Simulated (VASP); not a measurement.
A run of VASP 6.6.1 is set up as follows.

The input POSCAR:

```
AlN
1.0
    3.0971630264      0.0000000000      0.0000000000
   -1.5485815132      2.6822218605      0.0000000000
    0.0000000000      0.0000000000     10.0339432529
Al N
4 4
Direct
    0.0000000000      0.0000000000     -0.0012654039
    0.3333333333      0.6666666667      0.2498392880
    0.0000000000      0.0000000000      0.4987345961
    0.6666666667      0.3333333333      0.7498392880
    0.0000000000      0.0000000000      0.1882105907
    0.3333333333      0.6666666667      0.4382155251
    0.0000000000      0.0000000000      0.6882105907
    0.6666666667      0.3333333333      0.9382155251
```

Contents of INCAR.step1:

```
SYSTEM = AlN
ALGO     = Normal         ! electronic algorithm
EDIFF    = 1E-5           ! SCF threshold, eV
ENCUT    = 520            ! plane-wave cutoff, eV
GGA      = PE             ! functional
ISIF     = 2              ! what is computed and relaxed
ISMEAR   = 0              ! smearing method
LASPH    = .TRUE.         ! aspherical terms in the spheres
LCHARG   = .FALSE.        ! write CHGCAR
LREAL    = .FALSE.        ! projectors in reciprocal space
LWAVE    = .TRUE.         ! write WAVECAR
NBANDS   = 26             ! bands
NELM     = 60             ! most SCF steps
PREC     = Accurate       ! precision mode
SIGMA    = 0.01           ! smearing width, eV
```

Contents of INCAR.step2:

```
SYSTEM = AlN
ALGO     = Normal         ! electronic algorithm
EDIFF    = 1E-6           ! SCF threshold, eV
ENCUT    = 520            ! plane-wave cutoff, eV
GGA      = PE             ! functional
HFSCREEN = 0.2079         ! screening, 1/A
ISIF     = 2              ! what is computed and relaxed
ISMEAR   = 0              ! smearing method
ISTART   = 1            
LASPH    = .TRUE.         ! aspherical terms in the spheres
LCHARG   = .FALSE.        ! write CHGCAR
LHFCALC  = .TRUE.         ! exact exchange
LREAL    = .FALSE.        ! projectors in reciprocal space
LWAVE    = .FALSE.        ! write WAVECAR
NBANDS   = 26             ! bands
NELM     = 60             ! most SCF steps
PREC     = Accurate       ! precision mode
PRECFOCK = Fast         
SIGMA    = 0.01           ! smearing width, eV
```

Contents of KPOINTS:

```
k-points
0
G
  6 6 2
  0 0 0
```

Potentials or basis: VASP PAW PBE potentials, release 64 (Al, N).

Command:

```console
$ cat potpaw_PBE.64/Al/POTCAR potpaw_PBE.64/N/POTCAR > POTCAR
$ cp INCAR.step1 INCAR
$ mpirun -np 1 vasp_std > vasp.out
$ cp INCAR.step2 INCAR
$ mpirun -np 1 vasp_std > vasp.out
```

(1) What does it give for the pressure?

(2) What does it give for the band gap on the k mesh?

Results:

(1) -0.8 GPa.

(2) 5.31 eV (least direct gap 5.56 eV).

Caveat: the PAW data sets were made with another functional, which shifts forces and pressure a little.

The HSE06 single point behind this (8 atoms in its input) took 29 min of wall time on one MPI rank of AMD EPYC 7R13 (Zen 3). The host was shared, so the time is rough.
